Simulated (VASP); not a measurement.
Runs of VASP 6.6.1 on TiB. The structure is that of space group F-43m (No. 216), or close to it. The cells are those of the table. 

```tsv
task	cell	cutoff (eV)	gap on the mesh (eV)	pressure (GPa)
electric field gradients	a = 2.986 Å, angles 59.3°, 2 atoms	420	none	104.8
electric field gradients	a = 2.942, b = 2.942, c = 2.971 Å, angles 59.7, 59.7, 60.7°, 2 atoms	420	none	113.2
single point	a = 2.986, b = 2.986, c = 2.971 Å, angles 60.2, 60.2, 59.7°, 2 atoms	500	none	101.5
electric field gradients	a = 2.986, b = 2.986, c = 2.971 Å, angles 60.2, 60.2, 59.7°, 2 atoms	420	none	(a)
```

Alike in all rows: level LDA; potentials or basis VASP PAW LDA potentials, release 64 (Ti_sv, B); no spin polarisation; k mesh 13 × 13 × 13; smearing fermi-dirac 0.05 eV.

Question: Estimate the missing entries.

Answer: (a) 100.7.

Caveats: the cell stands under pressure; an odd number of electrons without spin polarisation forces a metal; a magnetic or distorted state may lie lower.

A gap of «none» marks levels without a gap at the run's occupations.

Run times: 4 timed runs behind this (inputs of 2 atoms) needed 21 to 37 s of wall time each, on one MPI rank of Intel Xeon (Emerald Rapids) or Intel Xeon 8481C. Among them: LDA single point, 29 s. Launch command: `mpirun -np 1 vasp_std > vasp.out`. The hosts were shared, so the times are rough.
